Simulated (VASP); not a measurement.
# ZnS (F-43m) in VASP: a series of runs, part 2 of 2

VASP 6.6.1.

### Step 3. Vibrations by perturbation theory, PBE

This run uses another cell than the first one, of 16.92 Å³/atom.

INCAR

```
SYSTEM = ZnS
ALGO = Normal
EDIFF = 1E-8
ENCUT = 520
GGA = PE
IBRION = 8
ISIF = 2
ISMEAR = 0
LASPH = .True.
LCHARG = .False.
LEPSILON = .True.
LREAL = .False.
LWAVE = .False.
NBANDS = 16
NELM = 100
NSW = 1
PREC = Accurate
SIGMA = 0.01
```

KPOINTS

```
k-points
0
Gamma
  10 10 10
  0 0 0
```

POSCAR

```
ZnS
1.0
    0.0000000000      2.5671370829      2.5671370829
    2.5671370829      0.0000000000      2.5671370829
    2.5671370829      2.5671370829      0.0000000000
Zn S
1 1
Direct
    0.0000000000      0.0000000000      0.0000000000
    0.7500000000      0.7500000000      0.7500000000
```

Potentials or basis: VASP PAW PBE potentials, release 64 (Zn, S).

On the command line:

```
> cat potpaw_PBE.64/Zn/POTCAR potpaw_PBE.64/S/POTCAR > POTCAR
> mpirun -np 1 vasp_std > vasp.out
```

OUTCAR:

```text
SYSTEM = ZnS
   EDIFF = 1E-8
   ENCUT = 520
   GGA = PE
   IBRION = 8
   ISIF = 2
   ISMEAR = 0
   LASPH = .True.
   LEPSILON = .True.
   LREAL = .False.
   NELM = 100
   NSW = 1
   PREC = Accurate

 ion  position               nearest neighbor table
   1  0.000  0.000  0.000-   2 2.22   2 2.22   2 2.22   2 2.22
   2  0.750  0.750  0.750-   1 2.22   1 2.22   1 2.22   1 2.22

  LATTYP: Found a face centered cubic cell.
 ALAT       =     5.1342741658

  Lattice vectors:

 A1 = (   0.0000000000,   2.5671370829,   2.5671370829)
 A2 = (   2.5671370829,   0.0000000000,   2.5671370829)
 A3 = (   2.5671370829,   2.5671370829,   0.0000000000)

Analysis of symmetry for initial positions (statically):
=====================================================================
 Subroutine PRICEL returns:
 Original cell was already a primitive cell.

 Routine SETGRP: Setting up the symmetry group for a
 face centered cubic supercell.

 Subroutine GETGRP returns: Found 24 space group operations
 (whereof 24 operations were pure point group operations)
 out of a pool of 48 trial point group operations.

The static configuration has the point symmetry T_d .

Analysis of symmetry for dynamics (positions and initial velocities):
=====================================================================
 Subroutine PRICEL returns:
 Original cell was already a primitive cell.

 Routine SETGRP: Setting up the symmetry group for a
 face centered cubic supercell.

 Subroutine GETGRP returns: Found 24 space group operations
 (whereof 24 operations were pure point group operations)
 out of a pool of 48 trial point group operations.

The dynamic configuration has the point symmetry T_d .

 Subroutine INISYM returns: Found 24 space group operations
 (whereof 24 operations are pure point group operations),
 and found     1 'primitive' translations

----------------------------------------------------------------------------------------

                                     Primitive cell

  volume of cell :      33.8359

  direct lattice vectors                    reciprocal lattice vectors
     0.000000000  2.567137083  2.567137083    -0.194769498  0.194769498  0.194769498
     2.567137083  0.000000000  2.567137083     0.194769498 -0.194769498  0.194769498
     2.567137083  2.567137083  0.000000000     0.194769498  0.194769498 -0.194769498

  length of vectors
     3.630480079  3.630480079  3.630480079     0.337350666  0.337350666  0.337350666

  position of ions in fractional coordinates (direct lattice)
     0.000000000  0.000000000  0.000000000
     0.750000000  0.750000000  0.750000000

[... 644 lines left out ...]
 -----------------------------------------------------------------------------
    -0.00038  0.61263  0.00000
     0.61263 -0.00038  0.00000
     0.00000  0.00000  0.00018

--------------------------------------- Ionic step        4  -------------------------------------------

------------------------ aborting loop because EDIFF is reached ----------------------------------------

[... ionic steps 5 to 6 ...]

--------------------------------------- Ionic step        7  -------------------------------------------

 Free energy of the ion-electron system (eV)
  ---------------------------------------------------
  ---------------------------------------------------
  free energy    TOTEN  =        -0.10551872 eV

  energy without entropy =       -0.10551872

------------------------ aborting loop because EDIFF is reached ----------------------------------------

 INTERNAL STRAIN TENSOR  FOR ION    2  DIRECTION 1   (eV/Angst):
 -----------------------------------------------------------------------------
    -0.01776  0.00000  0.00000
     0.00000  0.01966 12.25291
     0.00000 12.25291  0.01966

 MACROSCOPIC STATIC DIELECTRIC TENSOR (including local field effects in DFT)
 ------------------------------------------------------
           5.952817     0.000000    -0.000000
           0.000000     5.952817    -0.000000
           0.000000    -0.000000     5.952817
 ------------------------------------------------------

 PIEZOELECTRIC TENSOR (including local field effects)  for field in x, y, z        (e  Angst)
          XX          YY          ZZ          XY          YZ          ZX
  --------------------------------------------------------------------------------
  x     0.00000     0.00000    -0.00000     0.00000     1.30690     0.00000
  y    -0.00000     0.00000     0.00000     0.00000     0.00000     1.30690
  z     0.00000    -0.00000     0.00000     1.30690     0.00000     0.00000

 PIEZOELECTRIC TENSOR (including local field effects)  for field in x, y, z        (C/m^2)
          XX          YY          ZZ          XY          YZ          ZX
  --------------------------------------------------------------------------------
  x     0.00000     0.00000    -0.00000     0.00000     0.61884     0.00000
  y    -0.00000     0.00000     0.00000     0.00000     0.00000     0.61884
  z     0.00000    -0.00000     0.00000     0.61884     0.00000     0.00000

 BORN EFFECTIVE CHARGES (including local field effects) (in |e|, cummulative output)
 ---------------------------------------------------------------------------------
 ion    1
    1     1.79711     0.00000     0.00000
    2     0.00000     1.79711     0.00000
    3     0.00000    -0.00000     1.79711
 ion    2
    1    -1.79711     0.00000    -0.00000
    2     0.00000    -1.79711     0.00000
    3    -0.00000     0.00000    -1.79711

 INTERNAL STRAIN TENSOR FOR ION    2 for displacements in x,y,z  (eV/Angst):
          X           Y           Z          XY          YZ          ZX
  --------------------------------------------------------------------------------
  x    -0.00000     0.00000     0.00000     0.00000    12.25291     0.00000
  y    -0.00000     0.00000    -0.00000     0.00000     0.00000    12.25291
  z     0.00000     0.00000    -0.00000    12.25291     0.00000     0.00000

 SECOND DERIVATIVES (NOT SYMMETRIZED)
 ------------------------------------
               1X          1Y          1Z          2X          2Y          2Z
  1X    -9.644334    0.000000    0.000000    9.644334    0.000000    0.000000
  1Y     0.000000   -9.644334    0.000000    0.000000    9.644334    0.000000
  1Z     0.000000    0.000000   -9.644334    0.000000    0.000000    9.644334
  2X     9.664631    0.000000    0.000000   -9.664631    0.000000    0.000000
  2Y     0.000000    9.664631    0.000000    0.000000   -9.664631    0.000000
  2Z     0.000000    0.000000    9.664631    0.000000    0.000000   -9.664631

 Eigenvectors and eigenvalues of the dynamical matrix
 ----------------------------------------------------

   1 f  =   10.474168 THz    65.811139 2PiTHz  349.380640 cm-1    43.317659 meV
             X         Y         Z           dx          dy          dz
      0.000000  0.000000  0.000000    -0.573207    0.000000    0.000000
      3.850706  3.850706  3.850706     0.819410   -0.000000    0.000000
[... 21 lines left out ...]
   6 f/i=    0.005171 THz     0.032493 2PiTHz    0.172502 cm-1     0.021387 meV
             X         Y         Z           dx          dy          dz
      0.000000  0.000000  0.000000     0.123274   -0.091009    0.804956
      3.850706  3.850706  3.850706     0.086235   -0.063664    0.563096

--------------------------------------------------------------------------------------------------------

 MACROSCOPIC STATIC DIELECTRIC TENSOR IONIC CONTRIBUTION
 ------------------------------------------------------
           1.788996    -0.000000     0.000000
          -0.000000     1.788996    -0.000000
           0.000000    -0.000000     1.788996
 ------------------------------------------------------

 ELASTIC MODULI CONTR FROM IONIC RELAXATION (kBar)
 Direction    XX          YY          ZZ          XY          YZ          ZX
 --------------------------------------------------------------------------------
 XX          -0.0000      0.0000      0.0000     -0.0000      0.0000      0.0000
 YY           0.0000     -0.0000      0.0000     -0.0000     -0.0000     -0.0000
 ZZ           0.0000      0.0000     -0.0000      0.0000     -0.0000      0.0000
 XY          -0.0000     -0.0000      0.0000   -735.3146     -0.0000      0.0000
 YZ           0.0000     -0.0000     -0.0000     -0.0000   -735.3146      0.0000
 ZX           0.0000     -0.0000      0.0000      0.0000      0.0000   -735.3146
 --------------------------------------------------------------------------------

 PIEZOELECTRIC TENSOR IONIC CONTR  for field in x, y, z        (C/m^2)
          XX          YY          ZZ          XY          YZ          ZX
  --------------------------------------------------------------------------------
  x     0.00000    -0.00000    -0.00000    -0.00000    -1.07923     0.00000
  y     0.00000    -0.00000     0.00000     0.00000     0.00000    -1.07923
  z    -0.00000    -0.00000     0.00000    -1.07923    -0.00000     0.00000
```

OSZICAR:

```text
N       E                     dE             d eps       ncg     rms          rms(c)
DAV:   1     0.901921309051E+02    0.90192E+02   -0.91725E+03  1504   0.143E+03
DAV:   2    -0.133934054097E+01   -0.91531E+02   -0.85868E+02  1696   0.269E+02
DAV:   3    -0.693295360681E+01   -0.55936E+01   -0.55659E+01  1872   0.649E+01
[... 179 lines left out ...]
RMM:   8    -0.105519021590E+00   -0.56298E-07   -0.52775E-08 10130   0.346E-04    0.750E-05
RMM:   9    -0.105518509923E+00    0.51167E-06    0.72293E-10 10037   0.120E-04    0.321E-05
RMM:  10    -0.105518707334E+00   -0.19741E-06   -0.15516E-08 10391   0.358E-05    0.744E-06
RMM:  11    -0.105518727665E+00   -0.20331E-07   -0.15795E-09 10404   0.147E-05    0.653E-06
RMM:  12    -0.105518721906E+00    0.57593E-08   -0.18929E-09  8958   0.413E-06    0.110E-06
 Linear response finished
```

stdout:

```text
POSCAR found type information on POSCAR ZnS
 POSCAR found :  2 types and       2 ions
 scaLAPACK will be used
 LDA part: xc-table for (Slater+PW92), standard interpolation
 POSCAR, INCAR and KPOINTS ok, starting setup
 FFT: planning ... GRIDC
 FFT: planning ... GRID_SOFT
 FFT: planning ... GRID
 WAVECAR not read
 entering main loop
[... 23 lines left out ...]
  Direction:   3
 dielectric tensor                  component  3 :     0.759     0.940     5.953
 Linear response DOF=           2
 Linear response progress:
 first order change of Fermi-energy   0.19238E-05
 force on displaced ion       1 direction 1 :  -9.644  -0.000  -0.000
 Born effective charge ion    1 direction 1 :   1.796   0.000   0.000
 Linear response progress:
 first order change of Fermi-energy   0.25661E-03
 force on displaced ion       2 direction 1 :  -9.665   0.000   0.000
 Born effective charge ion    2 direction 1 :  -1.798   0.000   0.000
 Born effective charges drift removed
 Linear response finished
```

Wall time 12 min (1 thread of Intel Xeon Platinum 8259CL at 2.50GHz (Skylake/Cascade Lake), shared host); peak memory 0.36 GiB.

What came out:

```
Electronic dielectric tensor (diagonal)                 : 5.95
Born charges (mean of the diagonal)                     : Zn +1.80; S -1.80 e
Highest phonon frequency at Γ, LO-TO splitting left out : 349 cm⁻¹
```

Phonon frequencies in cm⁻¹ (negative: imaginary):
```tsv
q point	frequencies
(0.000, 0.000, 0.000)	0 0 0 349 349 349
```

Electronic dielectric tensor:
```
5.95 0.00 0.00
0.00 5.95 0.00
0.00 0.00 5.95
```

Born effective charge tensors (e):
atom 1, Zn
```
1.80 0.00 0.00
0.00 1.80 0.00
0.00 0.00 1.80
```
atom 2, S
```
-1.80  0.00  0.00
 0.00 -1.80  0.00
 0.00  0.00 -1.80
```

Caveat: the cell stands under pressure or tension, which shifts response properties.

### Step 4. Vibrations by perturbation theory, PBE

This run uses another cell than the first one, of 18.55 Å³/atom.

INCAR

```
SYSTEM = ZnS
PREC = Accurate ; ENCUT = 520
EDIFF = 1E-8 ; ISMEAR = 0
SIGMA = 0.01 ; LREAL = .FALSE.
LASPH = .TRUE. ; NELM = 100
ALGO = Normal ; ISIF = 2
LWAVE = .FALSE. ; LCHARG = .FALSE.
GGA = PE ; IBRION = 8
NSW = 1 ; LEPSILON = .TRUE.
```

KPOINTS

```
regular mesh
0
G
  10 10 10
  0 0 0
```

POSCAR

```
ZnS
1.0
    0.0000000000      2.6469815675      2.6469815675
    2.6469815675      0.0000000000      2.6469815675
    2.6469815675      2.6469815675      0.0000000000
Zn S
1 1
Direct
    0.0000000000      0.0000000000      0.0000000000
    0.7500000000      0.7500000000      0.7500000000
```

Potentials or basis: VASP PAW PBE potentials, release 64 (Zn, S).

On the command line:

```
> cat potpaw_PBE.64/Zn/POTCAR potpaw_PBE.64/S/POTCAR > POTCAR
> mpirun -np 1 vasp_std > vasp.out
```

OUTCAR:

```text
SYSTEM = ZnS
   PREC = Accurate
   ENCUT = 520
   EDIFF = 1E-8
   ISMEAR = 0
   LREAL = .FALSE.
   LASPH = .TRUE.
   NELM = 100
   ISIF = 2
   GGA = PE
   IBRION = 8
   NSW = 1
   LEPSILON = .TRUE.

 ion  position               nearest neighbor table
   1  0.000  0.000  0.000-   2 2.29   2 2.29   2 2.29   2 2.29
   2  0.750  0.750  0.750-   1 2.29   1 2.29   1 2.29   1 2.29

  LATTYP: Found a face centered cubic cell.
 ALAT       =     5.2939631350

  Lattice vectors:

 A1 = (   0.0000000000,   2.6469815675,   2.6469815675)
 A2 = (   2.6469815675,   0.0000000000,   2.6469815675)
 A3 = (   2.6469815675,   2.6469815675,   0.0000000000)

Analysis of symmetry for initial positions (statically):
[... 686 lines left out ...]
  z     0.00000     0.00000     0.00000     7.97175     0.00000     0.00000

 SECOND DERIVATIVES (NOT SYMMETRIZED)
 ------------------------------------
               1X          1Y          1Z          2X          2Y          2Z
  1X    -7.277094    0.000000    0.000000    7.277094    0.000000    0.000000
  1Y     0.000000   -7.277094    0.000000    0.000000    7.277094    0.000000
  1Z     0.000000    0.000000   -7.277094    0.000000    0.000000    7.277094
  2X     7.198718    0.000000    0.000000   -7.198718    0.000000    0.000000
  2Y     0.000000    7.198718    0.000000    0.000000   -7.198718    0.000000
  2Z     0.000000    0.000000    7.198718    0.000000    0.000000   -7.198718

 Eigenvectors and eigenvalues of the dynamical matrix
 ----------------------------------------------------

   1 f  =    9.059046 THz    56.919662 2PiTHz  302.177232 cm-1    37.465185 meV
             X         Y         Z           dx          dy          dz
      0.000000  0.000000  0.000000    -0.575698    0.000000    0.000000
      3.970472  3.970472  3.970472     0.817663   -0.000000    0.000000
[... 21 lines left out ...]
   6 f/i=    0.023089 THz     0.145070 2PiTHz    0.770152 cm-1     0.095487 meV
             X         Y         Z           dx          dy          dz
      0.000000  0.000000  0.000000    -0.746243    0.334206    0.000000
      3.970472  3.970472  3.970472    -0.525413    0.235307    0.000000

--------------------------------------------------------------------------------------------------------

 MACROSCOPIC STATIC DIELECTRIC TENSOR IONIC CONTRIBUTION
 ------------------------------------------------------
           2.498432    -0.000000    -0.000000
          -0.000000     2.498432    -0.000000
          -0.000000    -0.000000     2.498432
 ------------------------------------------------------

 ELASTIC MODULI CONTR FROM IONIC RELAXATION (kBar)
 Direction    XX          YY          ZZ          XY          YZ          ZX
 --------------------------------------------------------------------------------
 XX          -0.0000     -0.0000     -0.0000     -0.0000      0.0000     -0.0000
 YY          -0.0000     -0.0000     -0.0000     -0.0000     -0.0000      0.0000
 ZZ          -0.0000     -0.0000     -0.0000      0.0000     -0.0000     -0.0000
 XY          -0.0000     -0.0000      0.0000   -379.0319      0.0000      0.0000
 YZ           0.0000     -0.0000     -0.0000      0.0000   -379.0319      0.0000
 ZX          -0.0000      0.0000     -0.0000      0.0000      0.0000   -379.0319
 --------------------------------------------------------------------------------

 PIEZOELECTRIC TENSOR IONIC CONTR  for field in x, y, z        (C/m^2)
          XX          YY          ZZ          XY          YZ          ZX
  --------------------------------------------------------------------------------
  x     0.00000    -0.00000    -0.00000    -0.00000    -0.91568     0.00000
  y    -0.00000     0.00000    -0.00000    -0.00000     0.00000    -0.91568
  z    -0.00000    -0.00000     0.00000    -0.91568     0.00000     0.00000
```

OSZICAR:

```text
N       E                     dE             d eps       ncg     rms          rms(c)
DAV:   1     0.887463637603E+02    0.88746E+02   -0.92945E+03  1222   0.170E+03
DAV:   2    -0.114528916223E+01   -0.89892E+02   -0.86108E+02  1287   0.286E+02
DAV:   3    -0.713985290420E+01   -0.59946E+01   -0.59642E+01  1552   0.742E+01
DAV:   4    -0.721487190842E+01   -0.75019E-01   -0.74989E-01  1337   0.882E+00
[... 187 lines left out ...]
RMM:   9    -0.105661398339E+00    0.12191E-05    0.31683E-08  7768   0.288E-04    0.119E-04
RMM:  10    -0.105662035583E+00   -0.63724E-06   -0.29900E-10  7556   0.123E-04    0.140E-05
RMM:  11    -0.105662139760E+00   -0.10418E-06    0.37629E-09  8220   0.454E-05    0.116E-05
RMM:  12    -0.105662134477E+00    0.52829E-08    0.46826E-09  7716   0.160E-05    0.100E-06
 Linear response finished
```

stdout:

```text
POSCAR found type information on POSCAR ZnS
 POSCAR found :  2 types and       2 ions
 scaLAPACK will be used
 LDA part: xc-table for (Slater+PW92), standard interpolation
 POSCAR, INCAR and KPOINTS ok, starting setup
 FFT: planning ... GRIDC
 FFT: planning ... GRID_SOFT
 FFT: planning ... GRID
 WAVECAR not read
 entering main loop
[... 23 lines left out ...]
  Direction:   3
 dielectric tensor                  component  3 :     0.742     0.899     5.908
 Linear response DOF=           2
 Linear response progress:
 first order change of Fermi-energy  -0.36424E+00
 force on displaced ion       1 direction 1 :  -7.277   0.000   0.000
 Born effective charge ion    1 direction 1 :   1.924   0.000   0.000
 Linear response progress:
 first order change of Fermi-energy   0.36454E+00
 force on displaced ion       2 direction 1 :  -7.199   0.000   0.000
 Born effective charge ion    2 direction 1 :  -1.926   0.000   0.000
 Born effective charges drift removed
 Linear response finished
```

It took 10 min on 1 thread of Intel Xeon Platinum 8259CL at 2.50GHz (Skylake/Cascade Lake), shared host; peak memory 0.34 GiB.

What came out:

```yaml
Electronic_dielectric_tensor_diagonal: 5.91
Born_charges_mean_of_the_diagonal: Zn +1.93; S -1.93 e
Highest_phonon_frequency_at_Γ_LO-TO_splitting_left_out: 302 cm⁻¹
```

Phonon frequencies in cm⁻¹ (negative: imaginary):
```tsv
q point	frequencies
(0.000, 0.000, 0.000)	-1 -1 -1 302 302 302
```

Electronic dielectric tensor:
```
5.91 0.00 0.00
0.00 5.91 0.00
0.00 0.00 5.91
```

Born effective charge tensors (e):
atom 1, Zn
```
1.93 0.00 0.00
0.00 1.93 0.00
0.00 0.00 1.93
```
atom 2, S
```
-1.93  0.00  0.00
 0.00 -1.93  0.00
 0.00  0.00 -1.93
```

Caveat: the cell stands under pressure or tension, which shifts response properties.
